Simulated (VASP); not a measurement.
# ScBiSb (P1) in VASP: single point with PBE

Aim: the single point of ScBiSb with PBE.

Everything below comes from runs of VASP 6.6.1. Logs are shortened: lines on timing, memory, paths and dates and some standing lists are left out, and cuts for length are marked.

### Step 1. The cell of the first run

The typed cell holds 6 atoms: a = 4.011 Å, b = 4.161 Å, c = 8.905 Å, α = 91.15°, β = 90.43°, γ = 89.19°.

### Step 2. Single point, PBE

INCAR

```
SYSTEM = ScBiSb
  PREC = Accurate
  ENCUT = 400
  EDIFF = 1E-6
  ISMEAR = 0
  SIGMA = 0.1
  LREAL = .False.
  LASPH = .True.
  NELM = 120
  ALGO = Normal
  ISIF = 2
  LWAVE = .False.
  LCHARG = .False.
  GGA = PE
  NBANDS = 40
  GGA_COMPAT = .False.
```

KPOINTS

```
Automatic mesh
0
Gamma
  4 4 2
  0 0 0
```

POSCAR

```
ScBiSb
1.0
    4.0109630000      0.0287690000     -0.0148430000
    0.0287690000      4.1606610000     -0.0409110000
   -0.0329300000     -0.0907660000      8.9044600000
Sc Bi Sb
2 2 2
Direct
    0.2858886770      0.2818667114      0.2758253611
    0.7454642999      0.7450516884      0.7347439077
    0.7817434184      0.2820690629      0.0112897520
    0.2431499660      0.7721625895      0.9955925479
    0.2550709701      0.1929859686      0.6195638217
    0.7793778275      0.7944527050      0.3784160027
```

Potentials or basis: VASP PAW PBE potentials, release 64 (Sc_sv, Bi_d, Sb).

Started as:

```sh
$ cat potpaw_PBE.64/Sc_sv/POTCAR potpaw_PBE.64/Bi_d/POTCAR potpaw_PBE.64/Sb/POTCAR > POTCAR
$ mpirun -np 1 vasp_std > vasp.out
```

OUTCAR:

```text
SYSTEM = ScBiSb
   PREC = Accurate
   ENCUT = 400
   EDIFF = 1E-6
   ISMEAR = 0
   LREAL = .False.
   LASPH = .True.
   NELM = 120
   ISIF = 2
   GGA = PE

 ion  position               nearest neighbor table
   1  0.286  0.282  0.276-   6 2.97   6 3.05   6 3.05   6 3.06   3 3.09   5 3.09   3 3.09   4 3.25
                             4 3.26
   2  0.745  0.745  0.735-   5 2.89   5 2.99   4 3.05   4 3.09   3 3.16   6 3.19   5 3.19   5 3.21
                             3 3.30
   3  0.782  0.282  0.011-   4 2.78   4 2.80   4 2.95   4 3.05   1 3.09   1 3.09   2 3.16   2 3.30

   4  0.243  0.772  0.996-   3 2.78   3 2.80   3 2.95   3 3.05   2 3.05   2 3.09   1 3.25   1 3.26
                             5 3.81
   5  0.255  0.193  0.620-   2 2.89   2 2.99   1 3.09   2 3.19   2 3.21   6 3.30   6 3.41   4 3.81

   6  0.779  0.794  0.378-   1 2.97   1 3.05   1 3.05   1 3.06   2 3.19   5 3.30   5 3.41

  LATTYP: Found a triclinic cell.
 ALAT       =     4.1609615862
 B/A-ratio  =     2.8997431822
 C/A-ratio  =     0.9639823759
 COS(alpha) =     0.0042261578
 COS(beta)  =     0.0141220252
 COS(gamma) =     0.6749192336

  Lattice vectors:

 A1 = (   0.0287690000,   4.1606610000,  -0.0409110000)
 A2 = (   0.0246080000,   8.2305560000,   8.8226380000)
 A3 = (   4.0109630000,   0.0287690000,  -0.0148430000)

Analysis of symmetry for initial positions (statically):
=====================================================================
 Subroutine PRICEL returns:
 Original cell was already a primitive cell.

 Routine SETGRP: Setting up the symmetry group for a
 triclinic supercell.

 Subroutine GETGRP returns: Found  1 space group operations
 (whereof  1 operations were pure point group operations)
 out of a pool of  2 trial point group operations.

The static configuration has the point symmetry C_1 .

Analysis of symmetry for dynamics (positions and initial velocities):
=====================================================================
 Subroutine PRICEL returns:
 Original cell was already a primitive cell.

 Routine SETGRP: Setting up the symmetry group for a
 triclinic supercell.

 Subroutine GETGRP returns: Found  1 space group operations
 (whereof  1 operations were pure point group operations)
 out of a pool of  2 trial point group operations.

The dynamic configuration has the point symmetry C_1 .

 Subroutine INISYM returns: Found  1 space group operations
 (whereof  1 operations are pure point group operations),
 and found     1 'primitive' translations

----------------------------------------------------------------------------------------

                                     Primitive cell

  volume of cell :     148.5757

  direct lattice vectors                    reciprocal lattice vectors
     4.010963000  0.028769000 -0.014843000     0.249332335 -0.001715120  0.000904585
     0.028769000  4.160661000 -0.040911000    -0.001715120  0.240382316  0.002443951
    -0.032930000 -0.090766000  8.904460000     0.000407736  0.001101563  0.112316009

  length of vectors
     4.011093636  4.160961586  8.904983478     0.249339875  0.240400858  0.112322151

  position of ions in fractional coordinates (direct lattice)
     0.285888677  0.281866711  0.275825361
     0.745464300  0.745051688  0.734743908
     0.781743418  0.282069063  0.011289752
     0.243149966  0.772162589  0.995592548
     0.255070970  0.192985969  0.619563822
     0.779377827  0.794452705  0.378416003

  ion indices of the primitive-cell ions
   primitive index   ion index
                 1           1
                 2           2
                 3           3
                 4           4
                 5           5
                 6           6

----------------------------------------------------------------------------------------

 KPOINTS: Automatic mesh

Automatic generation of k-mesh.
 Grid dimensions read from file:
 generate k-points for:    4    4    2

 Generating k-lattice:

  Cartesian coordinates                     Fractional coordinates (reciprocal lattice)
     0.062333084 -0.000428780  0.000226146     0.250000000  0.000000000  0.000000000
    -0.000428780  0.060095579  0.000610988     0.000000000  0.250000000 -0.000000000
     0.000203868  0.000550781  0.056158005    -0.000000000  0.000000000  0.500000000

  Length of vectors
     0.062334969  0.060100214  0.056161076

  Shift w.r.t. Gamma in fractional coordinates (k-lattice)
     0.000000000  0.000000000  0.000000000

 Subroutine IBZKPT returns following result:
 ===========================================

 Found     20 irreducible k-points:

 Following reciprocal coordinates:
            Coordinates               Weight
  0.000000  0.000000  0.000000      1.000000
  0.250000  0.000000  0.000000      2.000000
  0.500000  0.000000  0.000000      1.000000
  0.000000  0.250000  0.000000      2.000000
  0.250000  0.250000  0.000000      2.000000
  0.500000  0.250000  0.000000      2.000000
[... 12 lines left out ...]
  0.250000  0.500000  0.500000      2.000000
  0.500000  0.500000  0.500000      1.000000
   k-points           NKPTS =     20   k-points in BZ     NKDIM =     20   number of bands    NBANDS=     40
   number of dos      NEDOS =    301   number of ions     NIONS =      6
   total plane-waves  NPLWV =  47040
   dimension x,y,z NGX =    28 NGY =   28 NGZ =   60
   dimension x,y,z NGXF=    56 NGYF=   56 NGZF=  120
   ions per type =               2   2   2
   NGX,Y,Z   is equivalent  to a cutoff of  11.61, 11.19, 11.20 a.u.
   NGXF,Y,Z  is equivalent  to a cutoff of  23.21, 22.37, 22.40 a.u.
 SYSTEM =  ScBiSb
   PREC   = accura    normal or accurate (medium, high low for compatibility)
   ISTART =      0    job   : 0-new  1-cont  2-samecut
   ICHARG =      2    charge: 1-file 2-atom 10-const
   ISPIN  =      1    spin polarized calculation?
   LNONCOLLINEAR =      F non collinear calculations
   LSORBIT =      F    spin-orbit coupling
   LASPH  =      T    aspherical Exc in radial PAW
   ENCUT  =  400.0 eV  29.40 Ry    5.42 a.u.   6.54  6.79 14.52*2*pi/ulx,y,z
   NELM   =    120;   NELMIN=  2; NELMDL= -5     # of ELM steps
   EDIFF  = 0.1E-05   stopping-criterion for ELM
   LREAL  =      F    real-space projection
   EDIFFG = 0.1E-04   stopping-criterion for IOM
   NSW    =      0    number of steps for IOM
   IBRION =     -1    ionic relax: 0-MD 1-quasi-New 2-CG
   NFREE  =      0    steps in history (QN), initial steepest desc. (CG)
   ISIF   =      2    stress and relaxation
   ISYM   =      2    0-nonsym 1-usesym 2-fastsym
   POTIM  = 0.5000    time-step for ionic-motion
   TEBEG  =    0.0;   TEEND  =   0.0 temperature during run
   PSTRESS=    0.0 pullay stress
   NELECT =      62.0000    total number of electrons
   NUPDOWN=      -1.0000    fix difference up-down
   EMIN   =  10.00;   EMAX   =-10.00  energy-range for DOS
   EFERMI =   0.00;   METHOD = LEGACY
   ISMEAR =     0;   SIGMA  =   0.10  broadening in eV -4-tet -1-fermi 0-gaus
   EFERMI_NEDOS =   21; number of points for ismear=-14 and -15
   IALGO  =     38    algorithm
   IMIX   =      4    mixing-type and parameters
     AMIX     =   0.40;   BMIX     =  1.00
     AMIX_MAG =   1.60;   BMIX_MAG =  1.00
  volume/ion in A,a.u.               =      24.76       167.11
  Fermi-wavevector in a.u.,A,eV,Ry     =   1.223365  2.311825 20.362785  1.496622
  Thomas-Fermi vector in A             =   2.358479
   LORBIT       =      0    0 simple, 1 ext, 2 COOP (PROOUT), +10 PAW based schemes
   GGA     = PE    functional components
   LHFCALC =     F    Hartree Fock is set to
   AEXX    =    0.0000 exact exchange contribution
   IVDW    =     0    specifies the selected vdW correction
   LEPSILON=     F    determine dielectric tensor
   LRPA    =     F    only Hartree local field effects (RPA)
 non-spin polarized calculation
 Gauss-broadening in eV      SIGMA  =   0.10
  energy-cutoff  :      400.00
  volume of cell :      148.58
 maximum number of plane-waves:      2718
 NGX is ok and might be reduce to    28
   NGX = 13   NGY = 13   NGZ = 29

 number of electron      62.0000003 magnetization

 Free energy of the ion-electron system (eV)
  ---------------------------------------------------
  ext. energy  EPLUGINS =         0.00000000
  ---------------------------------------------------
  free energy    TOTEN  =       -30.08909253 eV

  energy without entropy =      -30.07019621  energy(sigma->0) =      -30.07964437

 E-fermi :   7.6713     XC(G=0): -10.5435

 val. band max:        7.6618708588   @ k =   0.2500   0.0000   0.0000
 cond. band min:       7.6789632117   @ k =   0.5000   0.0000   0.0000
 fundamental gap:      0.0170923528
 Fermi energy:         7.6713294230

 k-point     1 :       0.0000    0.0000    0.0000
  band No.  band energies     occupation
      1     -41.8914      2.00000
      2     -41.8631      2.00000
      3     -20.5848      2.00000
      4     -20.5436      2.00000
      5     -20.5272      2.00000
      6     -20.5120      2.00000
[... 32 lines left out ...]
     39      10.7244      0.00000
     40      10.7548      0.00000

 k-point     2 :       0.2500    0.0000    0.0000
  band No.  band energies     occupation
      1     -41.8906      2.00000
      2     -41.8623      2.00000
      3     -20.5841      2.00000
      4     -20.5437      2.00000
      5     -20.5416      2.00000
      6     -20.5126      2.00000
[... 32 lines left out ...]
     39      10.7097      0.00000
     40      10.8978      0.00000

 k-point     3 :       0.5000    0.0000    0.0000
  band No.  band energies     occupation
      1     -41.8898      2.00000
      2     -41.8615      2.00000
      3     -20.5840      2.00000
      4     -20.5558      2.00000
      5     -20.5457      2.00000
      6     -20.5239      2.00000
[... 681 lines left out ...]
  band No.  band energies     occupation
      1     -41.8898      2.00000
      2     -41.8615      2.00000
      3     -20.5896      2.00000
      4     -20.5485      2.00000
      5     -20.5390      2.00000
      6     -20.5222      2.00000
[... 32 lines left out ...]
     39      11.0817      0.00000
     40      11.2480      0.00000

 k-point    20 :       0.5000    0.5000    0.5000
  band No.  band energies     occupation
      1     -41.8891      2.00000
      2     -41.8607      2.00000
      3     -20.5888      2.00000
      4     -20.5528      2.00000
      5     -20.5488      2.00000
      6     -20.5219      2.00000
[... 32 lines left out ...]
     39      10.3970      0.00000
     40      10.4315      0.00000

------------------------ aborting loop because EDIFF is reached ----------------------------------------

  FORCE on cell =-STRESS in cart. coord.  units (eV):
  Direction    XX          YY          ZZ          XY          YZ          ZX
  --------------------------------------------------------------------------------------
  -------------------------------------------------------------------------------------
  Total       10.2470193     10.7976974      2.8735836     -1.3003847     -1.4815249      0.5429753
  in kB      110.4995098    116.4377889     30.9875063    -14.0227971    -15.9761365      5.8552149
  external PRESSURE =      85.9749350 kB  Pullay stress =       0.0000000 kB

 VOLUME and BASIS-vectors are now :
 -----------------------------------------------------------------------------
  energy-cutoff  :      400.00
  volume of cell :      148.58
      direct lattice vectors                 reciprocal lattice vectors
     4.010963000  0.028769000 -0.014843000     0.249332335 -0.001715120  0.000904585
     0.028769000  4.160661000 -0.040911000    -0.001715120  0.240382316  0.002443951
    -0.032930000 -0.090766000  8.904460000     0.000407736  0.001101563  0.112316009

 POSITION                                       TOTAL-FORCE (eV/Angst)
 -----------------------------------------------------------------------------------
      1.14571      1.15594      2.44030        -0.223027     -0.051336      0.469171
      2.98727      3.05466      6.50095         0.265007     -0.436692     -0.655565
      3.14329      1.19506      0.07739        -1.180324     -0.360711     -0.010105
      0.96470      3.12934      8.83002         1.221686      0.254038      0.062193
      1.00823      0.75405      5.50520        -0.135419      0.538898     -0.335907
      3.13645      3.29352      3.32552         0.052076      0.055804      0.470213
 -----------------------------------------------------------------------------------
    total drift:                                0.000623     -0.000505      0.000389

  FREE ENERGIE OF THE ION-ELECTRON SYSTEM (eV)
  ---------------------------------------------------
  free  energy   TOTEN  =       -30.0890925282 eV

  energy  without entropy=      -30.0701962053  energy(sigma->0) =      -30.07964437
```

Wall time 87 s (1 thread of Intel Xeon 8481C, shared host); peak memory 0.24 GiB.

What came out:

```yaml
Free_energy: -30.0891 eV
Pressure: 8.6 GPa
Largest_force: 1.249 eV/Å
Band_gap_on_the_k_mesh: zero (bands 31 and 32 overlap by 1.36 eV)
```

Forces on the atoms (eV/Å):
```
Sc  -0.223 -0.051  0.469
Sc   0.265 -0.437 -0.656
Bi  -1.180 -0.361 -0.010
Bi   1.222  0.254  0.062
Sb  -0.135  0.539 -0.336
Sb   0.052  0.056  0.470
```

Caveat: the k points lie up to 0.39 Å⁻¹ apart, too coarse for converged energies and pressures of a metal; spin-orbit coupling is left out, which moves the levels of the heavy elements; forces of over 1 eV/Å act on the atoms, so gaps and moduli don't describe the material at rest.
